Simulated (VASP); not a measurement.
# ZnInO (P4/nmm) in VASP: single point with PBE

Aim: the single point of ZnInO with PBE.

Everything below comes from runs of VASP 6.6.1. Logs are shortened: lines on timing, memory, paths and dates and some standing lists are left out, and cuts for length are marked.

## (1) The cell of the first run

The structure is tetragonal, space group P4/nmm (No. 129). The conventional cell has a = 3.870 Å, b = 3.870 Å, c = 7.339 Å, α = 90.00°, β = 90.00°, γ = 90.00°. Zn (site symmetry -4m2) has 4 O at 2.62 Å and 4 Zn at 2.74 Å and 4 In at 3.20 Å within 3.5 Å. In (site symmetry 4mm) has 5 O at 2.85 to 3.01 Å and 4 Zn at 3.20 Å and 8 In at 3.53 to 3.87 Å within 3.9 Å. O (site symmetry 4mm) has 4 Zn at 2.62 Å and 5 In at 2.85 to 3.01 Å within 3.5 Å.

The cell was generated, and may not be a known phase.

## (2) Single point, PBE, collinear spin, ferromagnetic start

INCAR reads:

```
SYSTEM = ZnInO
  PREC = Accurate
  ENCUT = 520
  EDIFF = 1E-6
  ISMEAR = 0
  SIGMA = 0.1
  LREAL = .FALSE.
  LASPH = .TRUE.
  NELM = 150
  ALGO = Normal
  ISIF = 2
  LWAVE = .FALSE.
  LCHARG = .FALSE.
  ISPIN = 2
  MAGMOM = 0 0 0 0 1 1
  LORBIT = 11
  GGA = PE
  NBANDS = 44
```

KPOINTS reads:

```
Automatic mesh
0
G
  4 4 4
  0 0 0
```

POSCAR reads:

```
ZnInO
1.0
    3.8698227700      0.0000000000      0.0000000000
    0.0000000000      3.8698227700      0.0000000000
    0.0000000000      0.0000000000      7.3385141200
Zn In O
2 2 2
Direct
    0.0000000000      0.0000000000      0.0000000000
    0.5000000000      0.5000000000      0.0000000000
    0.0000000000      0.5000000000      0.3480840600
    0.5000000000      0.0000000000      0.6519159400
    0.0000000000      0.5000000000      0.7586429100
    0.5000000000      0.0000000000      0.2413570900
```

Potentials or basis: VASP PAW PBE potentials, release 64 (Zn, In_d, O).

On the command line:

```bash
$ cat potpaw_PBE.64/Zn/POTCAR potpaw_PBE.64/In_d/POTCAR potpaw_PBE.64/O/POTCAR > POTCAR
$ mpirun -np 1 vasp_std > vasp.out
```

OUTCAR:

```text
SYSTEM = ZnInO
   PREC = Accurate
   ENCUT = 520
   EDIFF = 1E-6
   ISMEAR = 0
   LREAL = .FALSE.
   LASPH = .TRUE.
   NELM = 150
   ISIF = 2
   ISPIN = 2
   LORBIT = 11
   GGA = PE

 ion  position               nearest neighbor table
   1  0.000  0.000  0.000-   2 2.74   2 2.74   2 2.74   2 2.74   3 3.20   4 3.20   4 3.20   3 3.20

   2  0.500  0.500  0.000-   1 2.74   1 2.74   1 2.74   1 2.74   4 3.20   4 3.20   3 3.20   3 3.20

   3  0.000  0.500  0.348-   6 2.85   6 2.85   6 2.85   6 2.85   2 3.20   2 3.20   1 3.20   1 3.20
                             4 3.53   4 3.53   4 3.53   4 3.53
   4  0.500  0.000  0.652-   5 2.85   5 2.85   5 2.85   5 2.85   2 3.20   1 3.20   1 3.20   2 3.20
                             3 3.53   3 3.53   3 3.53   3 3.53
   5  0.000  0.500  0.759-   4 2.85   4 2.85   4 2.85   4 2.85
   6  0.500  0.000  0.241-   3 2.85   3 2.85   3 2.85   3 2.85

  LATTYP: Found a simple tetragonal cell.
 ALAT       =     3.8698227700
 C/A-ratio  =     1.8963437233

  Lattice vectors:

 A1 = (   3.8698227700,   0.0000000000,   0.0000000000)
 A2 = (   0.0000000000,   3.8698227700,   0.0000000000)
 A3 = (   0.0000000000,   0.0000000000,   7.3385141200)

Analysis of symmetry for initial positions (statically):
=====================================================================
 Subroutine PRICEL returns:
 Original cell was already a primitive cell.

 Routine SETGRP: Setting up the symmetry group for a
 simple tetragonal supercell.

 Subroutine GETGRP returns: Found 16 space group operations
 (whereof  8 operations were pure point group operations)
 out of a pool of 16 trial point group operations.

The static configuration has the point symmetry D_2d.
 The point group associated with its full space group is D_4h.

Analysis of symmetry for dynamics (positions and initial velocities):
=====================================================================
 Subroutine PRICEL returns:
 Original cell was already a primitive cell.

 Routine SETGRP: Setting up the symmetry group for a
 simple tetragonal supercell.

 Subroutine GETGRP returns: Found 16 space group operations
 (whereof  8 operations were pure point group operations)
 out of a pool of 16 trial point group operations.

The dynamic configuration has the point symmetry D_2d.
 The point group associated with its full space group is D_4h.

Analysis of structural, dynamic, and magnetic symmetry:
=====================================================================
 Subroutine PRICEL returns:
 Original cell was already a primitive cell.

 Routine SETGRP: Setting up the symmetry group for a
 simple tetragonal supercell.

 Subroutine GETGRP returns: Found 16 space group operations
 (whereof  8 operations were pure point group operations)
 out of a pool of 16 trial point group operations.

The overall configuration has the point symmetry D_2d.
 The point group associated with its full space group is D_4h.

 Subroutine INISYM returns: Found 16 space group operations
 (whereof  8 operations are pure point group operations),
 and found     1 'primitive' translations

----------------------------------------------------------------------------------------

                                     Primitive cell

  volume of cell :     109.8981

  direct lattice vectors                    reciprocal lattice vectors
     3.869822770  0.000000000  0.000000000     0.258409767  0.000000000  0.000000000
     0.000000000  3.869822770  0.000000000     0.000000000  0.258409767  0.000000000
     0.000000000  0.000000000  7.338514120     0.000000000  0.000000000  0.136267367

  length of vectors
     3.869822770  3.869822770  7.338514120     0.258409767  0.258409767  0.136267367

  position of ions in fractional coordinates (direct lattice)
     0.000000000  0.000000000  0.000000000
     0.500000000  0.500000000  0.000000000
     0.000000000  0.500000000  0.348084060
     0.500000000  0.000000000  0.651915940
     0.000000000  0.500000000  0.758642910
     0.500000000  0.000000000  0.241357090

  ion indices of the primitive-cell ions
   primitive index   ion index
                 1           1
                 2           2
                 3           3
[... 27 lines left out ...]

 Found     18 irreducible k-points:

 Following reciprocal coordinates:
            Coordinates               Weight
  0.000000  0.000000  0.000000      1.000000
  0.250000  0.000000  0.000000      4.000000
  0.500000  0.000000  0.000000      2.000000
  0.250000  0.250000  0.000000      4.000000
  0.500000  0.250000  0.000000      4.000000
  0.500000  0.500000  0.000000      1.000000
[... 10 lines left out ...]
  0.500000  0.250000  0.500000      4.000000
  0.500000  0.500000  0.500000      1.000000
   k-points           NKPTS =     18   k-points in BZ     NKDIM =     18   number of bands    NBANDS=     44
   number of dos      NEDOS =    301   number of ions     NIONS =      6
   total plane-waves  NPLWV =  50400
   dimension x,y,z NGX =    30 NGY =   30 NGZ =   56
   dimension x,y,z NGXF=    60 NGYF=   60 NGZF=  112
   ions per type =               2   2   2
   NGX,Y,Z   is equivalent  to a cutoff of  12.89, 12.89, 12.69 a.u.
   NGXF,Y,Z  is equivalent  to a cutoff of  25.78, 25.78, 25.37 a.u.
 SYSTEM =  ZnInO
   PREC   = accura    normal or accurate (medium, high low for compatibility)
   ISTART =      0    job   : 0-new  1-cont  2-samecut
   ICHARG =      2    charge: 1-file 2-atom 10-const
   ISPIN  =      2    spin polarized calculation?
   LNONCOLLINEAR =      F non collinear calculations
   LSORBIT =      F    spin-orbit coupling
   LASPH  =      T    aspherical Exc in radial PAW
   ENCUT  =  520.0 eV  38.22 Ry    6.18 a.u.   7.20  7.20 13.64*2*pi/ulx,y,z
   NELM   =    150;   NELMIN=  2; NELMDL= -5     # of ELM steps
   EDIFF  = 0.1E-05   stopping-criterion for ELM
   LREAL  =      F    real-space projection
[... 7 lines left out ...]
   TEBEG  =    0.0;   TEEND  =   0.0 temperature during run
   PSTRESS=    0.0 pullay stress
   NELECT =      62.0000    total number of electrons
   NUPDOWN=      -1.0000    fix difference up-down
   EMIN   =  10.00;   EMAX   =-10.00  energy-range for DOS
   EFERMI =   0.00;   METHOD = LEGACY
   ISMEAR =     0;   SIGMA  =   0.10  broadening in eV -4-tet -1-fermi 0-gaus
   EFERMI_NEDOS =   21; number of points for ismear=-14 and -15
   IALGO  =     38    algorithm
   IMIX   =      4    mixing-type and parameters
     AMIX     =   0.40;   BMIX     =  1.00
     AMIX_MAG =   1.60;   BMIX_MAG =  1.00
  volume/ion in A,a.u.               =      18.32       123.60
  Fermi-wavevector in a.u.,A,eV,Ry     =   1.352722  2.556274 24.896722  1.829857
  Thomas-Fermi vector in A             =   2.480037
   LORBIT       =     11    0 simple, 1 ext, 2 COOP (PROOUT), +10 PAW based schemes
   GGA     = PE    functional components
   LHFCALC =     F    Hartree Fock is set to
   AEXX    =    0.0000 exact exchange contribution
   IVDW    =     0    specifies the selected vdW correction
   LEPSILON=     F    determine dielectric tensor
   LRPA    =     F    only Hartree local field effects (RPA)
 spin polarized calculation
 Gauss-broadening in eV      SIGMA  =   0.10
  energy-cutoff  :      520.00
  volume of cell :      109.90
 maximum number of plane-waves:      2992
 NGX is ok and might be reduce to    30
   NGX = 15   NGY = 15   NGZ = 27

 number of electron      61.9999934 magnetization       0.5395708

 Free energy of the ion-electron system (eV)
  ---------------------------------------------------
  ext. energy  EPLUGINS =         0.00000000
  ---------------------------------------------------
  free energy    TOTEN  =       -18.04748702 eV

  energy without entropy =      -18.03696457  energy(sigma->0) =      -18.04222579

 E-fermi :   4.1393     XC(G=0): -10.2783

 val. band max:        4.0937704626   @ k =   0.0000   0.0000   0.2500
 cond. band min:       4.1651506640   @ k =   0.2500   0.0000   0.2500
 fundamental gap:      0.0713802014
 Fermi energy:         4.1393363297

 spin component 1

 k-point     1 :       0.0000    0.0000    0.0000
  band No.  band energies     occupation
      1     -13.0431      1.00000
      2     -12.9539      1.00000
      3     -10.0557      1.00000
      4     -10.0181      1.00000
      5     -10.0181      1.00000
      6      -9.9853      1.00000
[... 817 lines left out ...]
     42      10.1402      0.00000
     43      15.8904      0.00000
 Fermi energy:         4.1393363297

 spin component 2

 k-point     1 :       0.0000    0.0000    0.0000
  band No.  band energies     occupation
      1     -12.7128      1.00000
      2     -12.6188      1.00000
      3     -10.0458      1.00000
      4     -10.0079      1.00000
      5     -10.0079      1.00000
      6      -9.9699      1.00000
[... 817 lines left out ...]
     42      10.2627      0.00000
     43      15.9297      0.00000
 [bands above 43 left out]

------------------------ aborting loop because EDIFF is reached ----------------------------------------

  FORCE on cell =-STRESS in cart. coord.  units (eV):
  Direction    XX          YY          ZZ          XY          YZ          ZX
  --------------------------------------------------------------------------------------
  -------------------------------------------------------------------------------------
  Total       -4.5530157     -4.5530157     -3.8004482      0.0000000      0.0000000      0.0000000
  in kB      -66.3772790    -66.3772790    -55.4057859      0.0000000      0.0000000      0.0000000
  external PRESSURE =     -62.7201147 kB  Pullay stress =       0.0000000 kB

 VOLUME and BASIS-vectors are now :
 -----------------------------------------------------------------------------
  energy-cutoff  :      520.00
  volume of cell :      109.90
      direct lattice vectors                 reciprocal lattice vectors
     3.869822770  0.000000000  0.000000000     0.258409767  0.000000000  0.000000000
     0.000000000  3.869822770  0.000000000     0.000000000  0.258409767  0.000000000
     0.000000000  0.000000000  7.338514120     0.000000000  0.000000000  0.136267367

 POSITION                                       TOTAL-FORCE (eV/Angst)
 -----------------------------------------------------------------------------------
      0.00000      0.00000      0.00000        -0.000000     -0.000000      0.000000
      1.93491      1.93491      0.00000         0.000000      0.000000      0.000000
      0.00000      1.93491      2.55442         0.000000      0.000000      0.091319
      1.93491      0.00000      4.78409        -0.000000     -0.000000     -0.091319
      0.00000      1.93491      5.56731        -0.000000     -0.000000      0.907104
      1.93491      0.00000      1.77120        -0.000000      0.000000     -0.907104
 -----------------------------------------------------------------------------------
    total drift:                                0.000000      0.000000     -0.000000

  FREE ENERGIE OF THE ION-ELECTRON SYSTEM (eV)
  ---------------------------------------------------
  free  energy   TOTEN  =       -18.0474870163 eV

  energy  without entropy=      -18.0369645662  energy(sigma->0) =      -18.04222579

 total charge

# of ion       s       p       d       tot
------------------------------------------
    1        0.564   0.257   9.753  10.574
    2        0.564   0.257   9.753  10.574
    3        1.078   0.276   9.859  11.212
    4        1.078   0.276   9.859  11.212
    5        1.607   3.178   0.000   4.785
    6        1.607   3.178   0.000   4.785
--------------------------------------------------
tot          6.499   7.421  39.223  53.143

 magnetization (x)

# of ion       s       p       d       tot
------------------------------------------
    1        0.023  -0.004   0.001   0.020
    2        0.023  -0.004   0.001   0.020
    3        0.028  -0.005   0.001   0.024
    4        0.028  -0.005   0.001   0.024
    5        0.002   0.188   0.000   0.190
    6        0.002   0.188   0.000   0.190
--------------------------------------------------
tot          0.107   0.357   0.004   0.469
```

It took 5.3 min on 1 thread of Oxide Virtual Turin-like, shared host; peak memory 0.29 GiB.

What came out:

```
Free energy                                           : -18.0475 eV
Pressure                                              : -6.3 GPa
Largest force                                         : 0.907 eV/Å
Net moment                                            : 0.54 μB per cell
Site moments                                          : Zn +0.02; In +0.02; O +0.19 μB
Valence electrons inside the program's atomic spheres : Zn 10.57; In 11.21; O 4.79
```

Forces in eV/Å, atoms in the order of the input:
```
Zn   0.000  0.000  0.000
Zn   0.000  0.000  0.000
In   0.000  0.000  0.091
In   0.000  0.000 -0.091
O    0.000  0.000  0.907
O    0.000  0.000 -0.907
```

Caveat: the k points lie up to 0.41 Å⁻¹ apart; a moment this small can come from the mesh or the smearing; spin-orbit coupling is left out, which moves the levels of the heavy elements.
